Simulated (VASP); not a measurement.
Here is a VASP 6.6.1 calculation.

Contents of INCAR:

```
PREC = Accurate ; ENCUT = 520
EDIFF = 1E-7 ; ISMEAR = 0
SIGMA = 0.1 ; LREAL = False
LASPH = True ; NELM = 100
ALGO = Normal ; ISIF = 2
LWAVE = False ; LCHARG = False
GGA = PE ; NBANDS = 16
```

The input KPOINTS:

```
regular mesh
0
Gamma
  6 6 6
```

The input POSCAR:

```
GaH3
1.0
    3.0232697941      0.0000000000      0.0000000000
    0.0000000000      3.0232697941      0.0000000000
    0.0000000000      0.0000000000      3.0232697941
Ga H
1 3
Direct
    0.0000000000      0.0000000000      0.0000000000
    0.0000000000      0.5000000000      0.5000000000
    0.5000000000      0.0000000000      0.5000000000
    0.5000000000      0.5000000000      0.0000000000
```

Potentials or basis: VASP PAW PBE potentials, release 64 (Ga_d, H).

Launch:

```sh
$ cat potpaw_PBE.64/Ga_d/POTCAR potpaw_PBE.64/H/POTCAR > POTCAR
$ mpirun -np 1 vasp_std > vasp.out
```

Task: Estimate the band gap on the k mesh.

Result: Zero (bands 8 and 9 overlap by 5.16 eV).

Task: Predict the pressure.

Result: -0.4 GPa.

Timing: the PBE single point behind this (4 atoms in its input) took 11 s (wall time) on one MPI rank of AMD EPYC 7R43 (Zen 3). The host was shared, so the time is rough.
